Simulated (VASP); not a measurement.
# CdTe (Imm2) in VASP: a series of runs, part 2 of 3

VASP 6.6.1. The steps go on from the part before.

## Step 3: Single point, PBE (strained cell)

The input, INCAR:

```
SYSTEM = CdTe
  ALGO = Normal
  EDIFF = 1E-6
  ENCUT = 500
  GGA = PE
  GGA_COMPAT = .False.
  ISIF = 2
  ISMEAR = 0
  LASPH = .True.
  LCHARG = .False.
  LREAL = .False.
  LWAVE = .False.
  NBANDS = 16
  NELM = 120
  PREC = Accurate
  SIGMA = 0.02
```

The input, KPOINTS:

```
k-points
0
Gamma
  8 8 8
  0 0 0
```

The input, POSCAR:

```
CdTe
1.0
    0.0206862920      3.3222184904      3.3015321984
    3.3222184904      0.0206862920      3.3015321984
    3.3429047824      3.3429047824      0.0000000000
Cd Te
1 1
Direct
    0.0011372950      0.0011372950     -0.0011372950
    0.2488627050      0.2488627050      0.2511372950
```

Potentials or basis: VASP PAW PBE potentials, release 64 (Cd, Te).

Started as:

```console
cat potpaw_PBE.64/Cd/POTCAR potpaw_PBE.64/Te/POTCAR > POTCAR
mpirun -np 1 vasp_std > vasp.out
```

It took 1.9 min on 1 thread of Intel Xeon 8259CL, shared host; peak memory 0.28 GiB.

It converged, with:

* Free energy: -4.8113 eV
* Pressure: -0.1 GPa
* Band gap on the k mesh: 0.54 eV

Stress tensor (GPa, compression positive):
```
-0.12 -0.23  0.00
-0.23 -0.12  0.00
 0.00  0.00 -0.02
```

Levels at points of the mesh, in eV from the valence-band top:
```
           k point  band 5  band 6  band 7  band 8  band 9  band 10  band 11  band 12  band 13  band 14
(0.00, 0.00, 0.00)   -7.88   -7.88   -0.06   -0.01    0.00     0.54     4.57     4.62     4.67     7.35
(0.50, 0.00, 0.00)   -7.87   -7.58   -4.06   -0.75   -0.69     1.69     5.14     5.19     6.97     8.41
(0.50, 0.50, 0.00)   -7.86   -7.46   -3.99   -1.73   -1.63     2.57     2.76     8.49     8.75     8.78
(0.00, 0.00, 0.50)   -7.87   -7.59   -4.08   -0.69   -0.68     1.77     5.20     5.22     6.98     8.38
(0.50, 0.00, 0.50)   -7.86   -7.47   -4.02   -1.66   -1.65     2.66     2.74     8.42     8.77     8.78
```

Caveat: the cell differs from its parent crystal (strained cell); spin-orbit coupling is left out, which moves the levels of the heavy elements.

## Step 4: Single point, PBE (strained cell)

The input, INCAR:

```
PREC     = Accurate       # precision mode
ENCUT    = 500            # plane-wave cutoff, eV
EDIFF    = 1E-6           # SCF threshold, eV
ISMEAR   = 0              # smearing method
SIGMA    = 0.02           # smearing width, eV
LREAL    = False          # projectors in reciprocal space
LASPH    = True           # aspherical terms in the spheres
NELM     = 120            # most SCF steps
ALGO     = Normal         # electronic algorithm
ISIF     = 2              # what is computed and relaxed
LWAVE    = False          # write WAVECAR
LCHARG   = False          # write CHGCAR
GGA      = PE             # functional
NBANDS   = 16             # bands
GGA_COMPAT= False
```

The input, KPOINTS:

```
regular mesh
0
Gamma
  8 8 8
```

The input, POSCAR:

```
CdTe
1.0
    0.0205567907      3.3223479916      3.2989306898
    3.3223479916      0.0205567907      3.2989306898
    3.3429047824      3.3429047824      0.0000000001
Cd Te
1 1
Direct
    0.0011372950      0.0011372950     -0.0011372950
    0.2488627050      0.2488627050      0.2511372950
```

Potentials or basis: VASP PAW PBE potentials, release 64 (Cd, Te).

Started as:

```console
cat potpaw_PBE.64/Cd/POTCAR potpaw_PBE.64/Te/POTCAR > POTCAR
mpirun -np 1 vasp_std > vasp.out
```

OUTCAR:

```text
PREC = Accurate
   ENCUT = 500
   EDIFF = 1E-6
   ISMEAR = 0
   LREAL = False
   LASPH = True
   NELM = 120
   ISIF = 2
   GGA = PE

 ion  position               nearest neighbor table
   1  0.001  0.001  0.999-   2 2.87   2 2.87   2 2.87   2 2.87
   2  0.249  0.249  0.251-   1 2.87   1 2.87   1 2.87   1 2.87

  LATTYP: Found a body centered orthorhombic cell.
 ALAT       =     4.6694378964
 B/A-ratio  =     1.0124519023
 C/A-ratio  =     1.4129883566

  Lattice vectors:

 A1 = (   3.3223479917,   0.0205567908,  -3.2989306897)
 A2 = (  -3.3223479916,  -0.0205567907,  -3.2989306898)
 A3 = (   0.0205567907,   3.3223479916,   3.2989306898)

Analysis of symmetry for initial positions (statically):
=====================================================================
 Subroutine PRICEL returns:
 Original cell was already a primitive cell.

 Routine SETGRP: Setting up the symmetry group for a
 body centered orthorhombic supercell.

 Subroutine GETGRP returns: Found  4 space group operations
 (whereof  4 operations were pure point group operations)
 out of a pool of  8 trial point group operations.

The static configuration has the point symmetry C_2v.

Analysis of symmetry for dynamics (positions and initial velocities):
=====================================================================
 Subroutine PRICEL returns:
 Original cell was already a primitive cell.

 Routine SETGRP: Setting up the symmetry group for a
 body centered orthorhombic supercell.

 Subroutine GETGRP returns: Found  4 space group operations
 (whereof  4 operations were pure point group operations)
 out of a pool of  8 trial point group operations.

The dynamic configuration has the point symmetry C_2v.

 Subroutine INISYM returns: Found  4 space group operations
 (whereof  4 operations are pure point group operations),
 and found     1 'primitive' translations

----------------------------------------------------------------------------------------

                                     Primitive cell

  volume of cell :      72.8244

  direct lattice vectors                    reciprocal lattice vectors
     0.020556791  3.322347992  3.298930690    -0.151432956  0.151432955  0.151564263
     3.322347992  0.020556791  3.298930690     0.151432955 -0.151432956  0.151564263
     3.342904782  3.342904782  0.000000000     0.149570518  0.149570518 -0.151564263

  length of vectors
     4.682025465  4.682025465  4.727581281     0.262365405  0.262365405  0.260219918

  position of ions in fractional coordinates (direct lattice)
     0.001137295  0.001137295  0.998862705
     0.248862705  0.248862705  0.251137295

  ion indices of the primitive-cell ions
   primitive index   ion index
                 1           1
                 2           2

----------------------------------------------------------------------------------------

 KPOINTS: regular mesh

Automatic generation of k-mesh.
 Grid dimensions read from file:
 generate k-points for:    8    8    8

 Generating k-lattice:

  Cartesian coordinates                     Fractional coordinates (reciprocal lattice)
    -0.018929119  0.018929119  0.018945533     0.125000000 -0.000000000 -0.000000000
     0.018929119 -0.018929119  0.018945533    -0.000000000  0.125000000 -0.000000000
     0.018696315  0.018696315 -0.018945533     0.000000000  0.000000000  0.125000000

  Length of vectors
     0.032795676  0.032795676  0.032527490

  Shift w.r.t. Gamma in fractional coordinates (k-lattice)
     0.000000000  0.000000000  0.000000000

 Subroutine IBZKPT returns following result:
 ===========================================

 Found     95 irreducible k-points:

 Following reciprocal coordinates:
            Coordinates               Weight
  0.000000  0.000000  0.000000      1.000000
  0.125000 -0.000000 -0.000000      4.000000
  0.250000 -0.000000 -0.000000      4.000000
  0.375000 -0.000000 -0.000000      4.000000
  0.500000 -0.000000 -0.000000      2.000000
  0.125000  0.125000 -0.000000      2.000000
[... 16 lines left out ...]
  0.125000  0.000000  0.125000      4.000000
  0.250000  0.000000  0.125000      8.000000
 [... further k-points ...]
   k-points           NKPTS =     95   k-points in BZ     NKDIM =     95   number of bands    NBANDS=     16
   number of dos      NEDOS =    301   number of ions     NIONS =      2
   total plane-waves  NPLWV =  46656
   dimension x,y,z NGX =    36 NGY =   36 NGZ =   36
   dimension x,y,z NGXF=    72 NGYF=   72 NGZF=   72
   ions per type =               1   1
   NGX,Y,Z   is equivalent  to a cutoff of  12.78, 12.78, 12.66 a.u.
   NGXF,Y,Z  is equivalent  to a cutoff of  25.57, 25.57, 25.32 a.u.
 SYSTEM =  unknown system
   PREC   = accura    normal or accurate (medium, high low for compatibility)
   ISTART =      0    job   : 0-new  1-cont  2-samecut
   ICHARG =      2    charge: 1-file 2-atom 10-const
   ISPIN  =      1    spin polarized calculation?
   LNONCOLLINEAR =      F non collinear calculations
   LSORBIT =      F    spin-orbit coupling
   LASPH  =      T    aspherical Exc in radial PAW
   ENCUT  =  500.0 eV  36.75 Ry    6.06 a.u.   8.54  8.54  8.62*2*pi/ulx,y,z
   NELM   =    120;   NELMIN=  2; NELMDL= -5     # of ELM steps
   EDIFF  = 0.1E-05   stopping-criterion for ELM
   LREAL  =      F    real-space projection
   EDIFFG = 0.1E-04   stopping-criterion for IOM
   NSW    =      0    number of steps for IOM
   IBRION =     -1    ionic relax: 0-MD 1-quasi-New 2-CG
   NFREE  =      0    steps in history (QN), initial steepest desc. (CG)
   ISIF   =      2    stress and relaxation
   ISYM   =      2    0-nonsym 1-usesym 2-fastsym
   POTIM  = 0.5000    time-step for ionic-motion
   TEBEG  =    0.0;   TEEND  =   0.0 temperature during run
   PSTRESS=    0.0 pullay stress
   NELECT =      18.0000    total number of electrons
   NUPDOWN=      -1.0000    fix difference up-down
   EMIN   =  10.00;   EMAX   =-10.00  energy-range for DOS
   EFERMI =   0.00;   METHOD = LEGACY
   ISMEAR =     0;   SIGMA  =   0.02  broadening in eV -4-tet -1-fermi 0-gaus
   EFERMI_NEDOS =   21; number of points for ismear=-14 and -15
   IALGO  =     38    algorithm
   IMIX   =      4    mixing-type and parameters
     AMIX     =   0.40;   BMIX     =  1.00
     AMIX_MAG =   1.60;   BMIX_MAG =  1.00
  volume/ion in A,a.u.               =      36.41       245.72
  Fermi-wavevector in a.u.,A,eV,Ry     =   1.027401  1.941507 14.361673  1.055553
  Thomas-Fermi vector in A             =   2.161344
   LORBIT       =      0    0 simple, 1 ext, 2 COOP (PROOUT), +10 PAW based schemes
   GGA     = PE    functional components
   LHFCALC =     F    Hartree Fock is set to
   AEXX    =    0.0000 exact exchange contribution
   IVDW    =     0    specifies the selected vdW correction
   LEPSILON=     F    determine dielectric tensor
   LRPA    =     F    only Hartree local field effects (RPA)
 non-spin polarized calculation
 Gauss-broadening in eV      SIGMA  =   0.02
  energy-cutoff  :      500.00
  volume of cell :       72.82
 maximum number of plane-waves:      1875
 NGX is ok and might be reduce to    36
   NGX = 17   NGY = 17   NGZ = 17

 number of electron      18.0000005 magnetization

 Free energy of the ion-electron system (eV)
  ---------------------------------------------------
  ext. energy  EPLUGINS =         0.00000000
  ---------------------------------------------------
  free energy    TOTEN  =        -4.81131399 eV

  energy without entropy =       -4.81131399  energy(sigma->0) =       -4.81131399

 E-fermi :   1.8662     XC(G=0):  -8.2882

 val. band max:        1.7775405610   @ k =   0.0000   0.0000   0.0000
 cond. band min:       2.3244508126   @ k =   0.0000   0.0000   0.0000
 fundamental gap:      0.5469102516
 Fermi energy:         1.8662053587

 k-point     1 :       0.0000    0.0000    0.0000
  band No.  band energies     occupation
      1      -9.0527      2.00000
      2      -6.3202      2.00000
      3      -6.3195      2.00000
      4      -6.3183      2.00000
      5      -6.1061      2.00000
      6      -6.1057      2.00000
[... 8 lines left out ...]
     15      10.9491      0.00000
     16      11.0389      0.00000
[... 419 lines left out ...]
 k-point    24 :       0.2500    0.0000    0.1250
  band No.  band energies     occupation
      1      -8.8897      2.00000
      2      -6.2865      2.00000
      3      -6.2799      2.00000
      4      -6.1796      2.00000
      5      -6.1065      2.00000
      6      -6.0988      2.00000
[... 8 lines left out ...]
     15      10.9466      0.00000
     16      10.9901      0.00000

 [... further k-points ...]

------------------------ aborting loop because EDIFF is reached ----------------------------------------

  FORCE on cell =-STRESS in cart. coord.  units (eV):
  Direction    XX          YY          ZZ          XY          YZ          ZX
  --------------------------------------------------------------------------------------
  -------------------------------------------------------------------------------------
  Total       -0.0443506     -0.0443506      0.0075815     -0.1045787     -0.0000000     -0.0000000
  in kB       -0.9757389     -0.9757389      0.1667979     -2.3007892     -0.0000000     -0.0000000
  external PRESSURE =      -0.5948933 kB  Pullay stress =       0.0000000 kB

 VOLUME and BASIS-vectors are now :
 -----------------------------------------------------------------------------
  energy-cutoff  :      500.00
  volume of cell :       72.82
      direct lattice vectors                 reciprocal lattice vectors
     0.020556791  3.322347992  3.298930690    -0.151432956  0.151432955  0.151564263
     3.322347992  0.020556791  3.298930690     0.151432955 -0.151432956  0.151564263
     3.342904782  3.342904782  0.000000000     0.149570518  0.149570518 -0.151564263

 POSITION                                       TOTAL-FORCE (eV/Angst)
 -----------------------------------------------------------------------------------
      3.34290      3.34290      0.00750        -0.000000     -0.000000      0.000184
      1.67145      1.67145      1.64196         0.000000      0.000000     -0.000184
 -----------------------------------------------------------------------------------
    total drift:                               -0.000000     -0.000000     -0.000068

  FREE ENERGIE OF THE ION-ELECTRON SYSTEM (eV)
  ---------------------------------------------------
  free  energy   TOTEN  =        -4.8113139890 eV

  energy  without entropy=       -4.8113139890  energy(sigma->0) =       -4.81131399
```

Wall time 1.8 min (1 thread of Intel Xeon 8259CL, shared host); peak memory 0.28 GiB.

What came out:

```yaml
Free_energy: -4.8113 eV
Pressure: -0.1 GPa
Band_gap_on_the_k_mesh: 0.55 eV
```

Caveat: the cell differs from its parent crystal (strained cell); spin-orbit coupling is left out, which moves the levels of the heavy elements.

## Step 5: Single point, PBE (strained cell)

The input, INCAR:

```
  PREC = Accurate
  ENCUT = 500
  EDIFF = 1E-6
  ISMEAR = 0
  SIGMA = 0.02
  LREAL = F
  LASPH = T
  NELM = 120
  ALGO = Normal
  ISIF = 2
  LWAVE = F
  LCHARG = F
  GGA = PE
  NBANDS = 16
  GGA_COMPAT = F
```

The input, KPOINTS:

```
Automatic mesh
0
Gamma
  8 8 8
```

The input, POSCAR:

```
CdTe
1.0
    0.0184029896      3.3245017928      3.2904430708
    3.3245017928      0.0184029896      3.2904430708
    3.3429047824      3.3429047824      0.0000000000
Cd Te
1 1
Direct
    0.0010566656      0.0010566656     -0.0010566656
    0.2489433344      0.2489433344      0.2510566656
```

Started as:

```console
cat potpaw_PBE.64/Cd/POTCAR potpaw_PBE.64/Te/POTCAR > POTCAR
mpirun -np 1 vasp_std > vasp.out
```

Wall time 1.8 min (1 thread of Intel Xeon 8259CL, shared host); peak memory 0.28 GiB.

The run converged. Its results:

```
Free energy            : -4.8113 eV
Pressure               : 0.0 GPa
Band gap on the k mesh : 0.55 eV
```

Stress tensor (GPa, compression positive):
```
-0.07 -0.20  0.00
-0.20 -0.07  0.00
 0.00  0.00  0.09
```

Levels at points of the mesh, in eV from the valence-band top:
```csv
k point,band 5,band 6,band 7,band 8,band 9,band 10,band 11,band 12,band 13,band 14
"(0.00, 0.00, 0.00)",-7.88,-7.88,-0.05,0.00,0.00,0.55,4.58,4.62,4.67,7.35
"(0.50, 0.00, 0.00)",-7.88,-7.58,-4.07,-0.75,-0.68,1.69,5.14,5.20,6.98,8.42
"(0.50, 0.50, 0.00)",-7.86,-7.46,-3.98,-1.74,-1.65,2.57,2.74,8.52,8.76,8.79
"(0.00, 0.00, 0.50)",-7.88,-7.59,-4.09,-0.69,-0.68,1.77,5.19,5.23,6.98,8.39
"(0.50, 0.00, 0.50)",-7.86,-7.47,-4.03,-1.66,-1.65,2.67,2.74,8.42,8.76,8.80
```

Caveat: the cell differs from its parent crystal (strained cell); spin-orbit coupling is left out, which moves the levels of the heavy elements.

[end of part 2 of 3]
